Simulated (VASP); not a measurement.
# LiNbO3 (P1) in VASP: single point with LDA

Aim: the single point of LiNbO3 with LDA.

Program: VASP 6.6.1. These are calculated values, not measurements. Logs are shortened: lines on timing, memory, paths and dates and some standing lists are left out, and cuts for length are marked.

### 1 The cell of the first run

The typed cell holds 10 atoms: a = 5.401 Å, b = 5.401 Å, c = 5.401 Å, α = 56.64°, β = 56.64°, γ = 56.64°.

### 2 Single point, LDA

The input, INCAR:

```
SYSTEM = LiNbO3
PREC = Accurate
ENCUT = 520
EDIFF = 1E-6
ISMEAR = 0
SIGMA = 0.05
LREAL = .False.
LASPH = .True.
NELM = 60
ALGO = Normal
ISIF = 2
LWAVE = .False.
LCHARG = .True.
LELF = .True.
LVHAR = .True.
NBANDS = 45
```

The input, KPOINTS:

```
regular mesh
0
Gamma
  6 6 6
  0 0 0
```

The input, POSCAR:

```
LiNbO3
1.0
    2.5620337041      1.4791908488      4.5184286557
   -2.5620337041      1.4791908488      4.5184286557
    0.0000000000     -2.9583816974      4.5184286558
Li Nb O
2 2 6
Direct
    0.2359712548      0.2640287452      0.1936894381
    0.7359712548      0.7640287452      0.6936894381
    0.0000000000      0.0000000000      0.0000000000
    0.5000000000      0.5000000000      0.5000000000
    0.1254341576      0.3745658424      0.7500000000
    0.7500000000      0.1254341576      0.3745658424
    0.3745658424      0.7500000000      0.1254341576
    0.8745658424      0.6254341576      0.2500000000
    0.2500000000      0.8745658424      0.6254341576
    0.6254341576      0.2500000000      0.8745658424
```

Potentials or basis: VASP PAW LDA potentials, release 64 (Li_sv, Nb_sv, O).

The run is started by

```sh
$ cat potpaw_LDA.64/Li_sv/POTCAR potpaw_LDA.64/Nb_sv/POTCAR potpaw_LDA.64/O/POTCAR > POTCAR
$ mpirun -np 1 vasp_std > vasp.out
```

OUTCAR:

```text
SYSTEM = LiNbO3
   PREC = Accurate
   ENCUT = 520
   EDIFF = 1E-6
   ISMEAR = 0
   LREAL = .False.
   LASPH = .True.
   NELM = 60
   ISIF = 2

 ion  position               nearest neighbor table
   1  0.236  0.264  0.194-  10 1.84   8 1.88   9 2.12
   2  0.736  0.764  0.694-   6 1.76   5 2.02   7 2.05
   3  0.000  0.000  0.000-   5 1.97   8 1.97   7 1.97  10 1.97   9 1.97   6 1.97
   4  0.500  0.500  0.500-   5 1.97   8 1.97   6 1.97   9 1.97   7 1.97  10 1.97
   5  0.125  0.375  0.750-   3 1.97   4 1.97   2 2.02
   6  0.750  0.125  0.375-   2 1.76   4 1.97   3 1.97
   7  0.375  0.750  0.125-   3 1.97   4 1.97   2 2.05
   8  0.875  0.625  0.250-   1 1.88   3 1.97   4 1.97
   9  0.250  0.875  0.625-   4 1.97   3 1.97   1 2.12
  10  0.625  0.250  0.875-   1 1.84   3 1.97   4 1.97

  LATTYP: Found a trigonal (rhomboedric) cell.
 ALAT       =     5.4007610376
 COS(alpha) =     0.5499199643

  Lattice vectors:

 A1 = (   2.5620337041,   1.4791908488,   4.5184286557)
 A2 = (  -2.5620337041,   1.4791908488,   4.5184286557)
 A3 = (   0.0000000000,  -2.9583816974,   4.5184286558)

Analysis of symmetry for initial positions (statically):
=====================================================================
 Subroutine PRICEL returns:
 Original cell was already a primitive cell.

 Routine SETGRP: Setting up the symmetry group for a
 trigonal (rhombohedral) supercell.

 Subroutine GETGRP returns: Found  1 space group operations
 (whereof  1 operations were pure point group operations)
 out of a pool of 12 trial point group operations.

The static configuration has the point symmetry C_1 .

Analysis of symmetry for dynamics (positions and initial velocities):
=====================================================================
 Subroutine PRICEL returns:
 Original cell was already a primitive cell.

 Routine SETGRP: Setting up the symmetry group for a
 trigonal (rhombohedral) supercell.

 Subroutine GETGRP returns: Found  1 space group operations
 (whereof  1 operations were pure point group operations)
 out of a pool of 12 trial point group operations.

The dynamic configuration has the point symmetry C_1 .

 Subroutine INISYM returns: Found  1 space group operations
 (whereof  1 operations are pure point group operations),
 and found     1 'primitive' translations

----------------------------------------------------------------------------------------

                                     Primitive cell

  volume of cell :     102.7419

  direct lattice vectors                    reciprocal lattice vectors
     2.562033704  1.479190849  4.518428656     0.195157464  0.112674214  0.073771959
    -2.562033704  1.479190849  4.518428656    -0.195157464  0.112674214  0.073771959
     0.000000000 -2.958381697  4.518428656     0.000000000 -0.225348429  0.073771959

  length of vectors
     5.400761038  5.400761038  5.400761038     0.237116461  0.237116461  0.237116461

  position of ions in fractional coordinates (direct lattice)
     0.235971255  0.264028745  0.193689438
     0.735971255  0.764028745  0.693689438
     0.000000000  0.000000000  0.000000000
     0.500000000  0.500000000  0.500000000
     0.125434158  0.374565842  0.750000000
     0.750000000  0.125434158  0.374565842
     0.374565842  0.750000000  0.125434158
     0.874565842  0.625434158  0.250000000
     0.250000000  0.874565842  0.625434158
     0.625434158  0.250000000  0.874565842

  ion indices of the primitive-cell ions
   primitive index   ion index
                 1           1
                 2           2
                 3           3
                 4           4
                 5           5
                 6           6
                 7           7
                 8           8
                 9           9
                10          10

----------------------------------------------------------------------------------------

 KPOINTS: regular mesh

Automatic generation of k-mesh.
 Grid dimensions read from file:
 generate k-points for:    6    6    6

 Generating k-lattice:

  Cartesian coordinates                     Fractional coordinates (reciprocal lattice)
     0.032526244  0.018779036  0.012295326     0.166666667 -0.000000000  0.000000000
    -0.032526244  0.018779036  0.012295326    -0.000000000  0.166666667  0.000000000
     0.000000000 -0.037558071  0.012295326     0.000000000  0.000000000  0.166666667

  Length of vectors
     0.039519410  0.039519410  0.039519410

  Shift w.r.t. Gamma in fractional coordinates (k-lattice)
     0.000000000  0.000000000  0.000000000

 Subroutine IBZKPT returns following result:
 ===========================================

 Found    112 irreducible k-points:

 Following reciprocal coordinates:
            Coordinates               Weight
  0.000000  0.000000  0.000000      1.000000
  0.166667 -0.000000  0.000000      2.000000
 -0.000000  0.166667  0.000000      2.000000
  0.000000  0.000000  0.166667      2.000000
  0.333333 -0.000000  0.000000      2.000000
 -0.000000  0.333333  0.000000      2.000000
[... 16 lines left out ...]
 -0.166667  0.500000  0.000000      2.000000
  0.166667  0.000000  0.500000      2.000000
 [... further k-points ...]
   k-points           NKPTS =    112   k-points in BZ     NKDIM =    112   number of bands    NBANDS=     45
   number of dos      NEDOS =    301   number of ions     NIONS =     10
   total plane-waves  NPLWV =  64000
   dimension x,y,z NGX =    40 NGY =   40 NGZ =   40
   dimension x,y,z NGXF=    80 NGYF=   80 NGZF=   80
   ions per type =               2   2   6
   NGX,Y,Z   is equivalent  to a cutoff of  12.31, 12.31, 12.31 a.u.
   NGXF,Y,Z  is equivalent  to a cutoff of  24.63, 24.63, 24.63 a.u.
 SYSTEM =  LiNbO3
   PREC   = accura    normal or accurate (medium, high low for compatibility)
   ISTART =      0    job   : 0-new  1-cont  2-samecut
   ICHARG =      2    charge: 1-file 2-atom 10-const
   ISPIN  =      1    spin polarized calculation?
   LNONCOLLINEAR =      F non collinear calculations
   LSORBIT =      F    spin-orbit coupling
   LASPH  =      T    aspherical Exc in radial PAW
   ENCUT  =  520.0 eV  38.22 Ry    6.18 a.u.  10.04 10.04 10.04*2*pi/ulx,y,z
   NELM   =     60;   NELMIN=  2; NELMDL= -5     # of ELM steps
   EDIFF  = 0.1E-05   stopping-criterion for ELM
   LREAL  =      F    real-space projection
   EDIFFG = 0.1E-04   stopping-criterion for IOM
   NSW    =      0    number of steps for IOM
   IBRION =     -1    ionic relax: 0-MD 1-quasi-New 2-CG
   NFREE  =      0    steps in history (QN), initial steepest desc. (CG)
   ISIF   =      2    stress and relaxation
   ISYM   =      2    0-nonsym 1-usesym 2-fastsym
   POTIM  = 0.5000    time-step for ionic-motion
   TEBEG  =    0.0;   TEEND  =   0.0 temperature during run
   PSTRESS=    0.0 pullay stress
   NELECT =      68.0000    total number of electrons
   NUPDOWN=      -1.0000    fix difference up-down
   EMIN   =  10.00;   EMAX   =-10.00  energy-range for DOS
   EFERMI =   0.00;   METHOD = LEGACY
   ISMEAR =     0;   SIGMA  =   0.05  broadening in eV -4-tet -1-fermi 0-gaus
   EFERMI_NEDOS =   21; number of points for ismear=-14 and -15
   IALGO  =     38    algorithm
   IMIX   =      4    mixing-type and parameters
     AMIX     =   0.40;   BMIX     =  1.00
     AMIX_MAG =   1.60;   BMIX_MAG =  1.00
  volume/ion in A,a.u.               =      10.27        69.33
  Fermi-wavevector in a.u.,A,eV,Ry     =   1.426687  2.696047 27.693767  2.035434
  Thomas-Fermi vector in A             =   2.546937
   LORBIT       =      0    0 simple, 1 ext, 2 COOP (PROOUT), +10 PAW based schemes
   GGA     = CA    functional components
   LHFCALC =     F    Hartree Fock is set to
   AEXX    =    0.0000 exact exchange contribution
   IVDW    =     0    specifies the selected vdW correction
   LEPSILON=     F    determine dielectric tensor
   LRPA    =     F    only Hartree local field effects (RPA)
 non-spin polarized calculation
 Gauss-broadening in eV      SIGMA  =   0.05
  energy-cutoff  :      520.00
  volume of cell :      102.74
 maximum number of plane-waves:      2804
   NGX = 21   NGY = 21   NGZ = 21

 number of electron      67.9999973 magnetization

 Free energy of the ion-electron system (eV)
  ---------------------------------------------------
  ext. energy  EPLUGINS =         0.00000000
  ---------------------------------------------------
  free energy    TOTEN  =       -87.21438300 eV

  energy without entropy =      -87.21438300  energy(sigma->0) =      -87.21438300

 E-fermi :   4.1330     XC(G=0): -11.5022

 val. band max:        3.7618063789   @ k =   0.1667  -0.0000  -0.1667
 cond. band min:       6.3346532268   @ k =   0.5000  -0.0000   0.5000
 fundamental gap:      2.5728468478
 Fermi energy:         4.1329805698

 k-point     1 :       0.0000    0.0000    0.0000
  band No.  band energies     occupation
      1     -50.1908      2.00000
      2     -50.1714      2.00000
      3     -37.7929      2.00000
      4     -37.7895      2.00000
      5     -26.6805      2.00000
      6     -26.6706      2.00000
[... 37 lines left out ...]
     44      14.5230      0.00000
     45      14.9359      0.00000

 k-point     2 :       0.1667   -0.0000    0.0000
  band No.  band energies     occupation
      1     -50.1895      2.00000
      2     -50.1727      2.00000
      3     -37.7927      2.00000
      4     -37.7896      2.00000
      5     -26.6683      2.00000
      6     -26.6584      2.00000
[... 37 lines left out ...]
     44      14.4563      0.00000
     45      14.7291      0.00000

 k-point     3 :      -0.0000    0.1667    0.0000
  band No.  band energies     occupation
      1     -50.1895      2.00000
      2     -50.1727      2.00000
      3     -37.7927      2.00000
      4     -37.7896      2.00000
      5     -26.6681      2.00000
      6     -26.6588      2.00000
[... 997 lines left out ...]
     44      13.5783      0.00000
     45      14.0512      0.00000

 k-point    24 :       0.1667    0.0000    0.5000
  band No.  band energies     occupation
      1     -50.1826      2.00000
      2     -50.1794      2.00000
      3     -37.7921      2.00000
      4     -37.7905      2.00000
      5     -26.6403      2.00000
      6     -26.6292      2.00000
[... 37 lines left out ...]
     44      13.5571      0.00000
     45      14.0850      0.00000

 [... further k-points ...]
[... 5 lines left out ...]
  --------------------------------------------------------------------------------------
  -------------------------------------------------------------------------------------
  Total       -0.1166603      1.0548084      0.1179169     -0.0495059      0.3951855     -0.2813068
  in kB       -1.8192229     16.4488838      1.8388187     -0.7720049      6.1625989     -4.3867519
  external PRESSURE =       5.4894932 kB  Pullay stress =       0.0000000 kB

 VOLUME and BASIS-vectors are now :
 -----------------------------------------------------------------------------
  energy-cutoff  :      520.00
  volume of cell :      102.74
      direct lattice vectors                 reciprocal lattice vectors
     2.562033704  1.479190849  4.518428656     0.195157464  0.112674214  0.073771959
    -2.562033704  1.479190849  4.518428656    -0.195157464  0.112674214  0.073771959
     0.000000000 -2.958381697  4.518428656     0.000000000 -0.225348429  0.073771959

 POSITION                                       TOTAL-FORCE (eV/Angst)
 -----------------------------------------------------------------------------------
     -0.07188      0.16659      3.13439         0.180675     -0.631305     -0.072165
     -0.07188      0.16659      9.91203         0.484833     -0.982740     -0.097487
      0.00000      0.00000      0.00000         0.039737      0.415811     -0.273734
      0.00000      0.00000      6.77764        -0.300617      0.272219     -0.275879
     -0.63828     -1.47919      5.64804        -0.083344     -0.118926      0.227863
      1.60016      0.18683      5.64804        -0.151887      0.562334      0.149895
     -0.96187      1.29237      5.64804        -0.115538      0.182315     -0.006995
      0.63828      1.47919      7.90725        -0.121913     -0.131441      0.237249
     -1.60016     -0.18683      7.90725         0.099384      0.166193      0.086438
      0.96187     -1.29237      7.90725        -0.031330      0.265539      0.024816
 -----------------------------------------------------------------------------------
    total drift:                                0.000034     -0.000228     -0.000192

  FREE ENERGIE OF THE ION-ELECTRON SYSTEM (eV)
  ---------------------------------------------------
  free  energy   TOTEN  =       -87.2143829969 eV

  energy  without entropy=      -87.2143829969  energy(sigma->0) =      -87.21438300
```

Run time: 11 min. Hardware: 1 thread of Intel Xeon 8481C, shared host; peak memory 0.48 GiB.

Results:

- Free energy: -87.2144 eV
- Largest force: 1.100 eV/Å
- Band gap on the k mesh: 2.57 eV (least direct gap 2.67 eV)

Forces on the atoms (eV/Å):
```
Li   0.181 -0.631 -0.072
Li   0.485 -0.983 -0.097
Nb   0.040  0.416 -0.274
Nb  -0.301  0.272 -0.276
O   -0.083 -0.119  0.228
O   -0.152  0.562  0.150
O   -0.116  0.182 -0.007
O   -0.122 -0.131  0.237
O    0.099  0.166  0.086
O   -0.031  0.266  0.025
```

Levels at points of the mesh, in eV from the valence-band top:
```
           k point  band 32  band 33  band 34  band 35  band 36  band 37
(0.00, 0.00, 0.00)    -0.24    -0.20    -0.04     2.63     2.64     2.81
(0.50, 0.00, 0.00)    -0.33    -0.23    -0.20     4.26     4.26     4.31
(0.00, 0.50, 0.00)    -0.32    -0.24    -0.22     4.27     4.27     4.31
(0.00, 0.00, 0.50)    -0.34    -0.22    -0.21     4.25     4.25     4.31
(0.50, 0.50, 0.00)    -0.45    -0.32    -0.26     2.59     3.68     4.08
(0.50, 0.00, 0.50)    -0.46    -0.44    -0.22     2.57     3.68     4.08
(0.00, 0.50, 0.50)    -0.44    -0.36    -0.25     2.58     3.69     4.08
(0.50, 0.50, 0.50)    -0.37    -0.31    -0.30     4.29     4.30     4.61
```

Caveat: the cell differs from its parent crystal (all Li atoms moved +0.312 Å, as atom 1 towards its neighbour atom 5 (O) at 2.775 Å); the cutoff is under 1.25 times the usual one of these potentials, so pressure, stress and relaxed cells hold a basis-set (Pulay) error; forces of over 1 eV/Å act on the atoms, so gaps and moduli don't describe the material at rest.
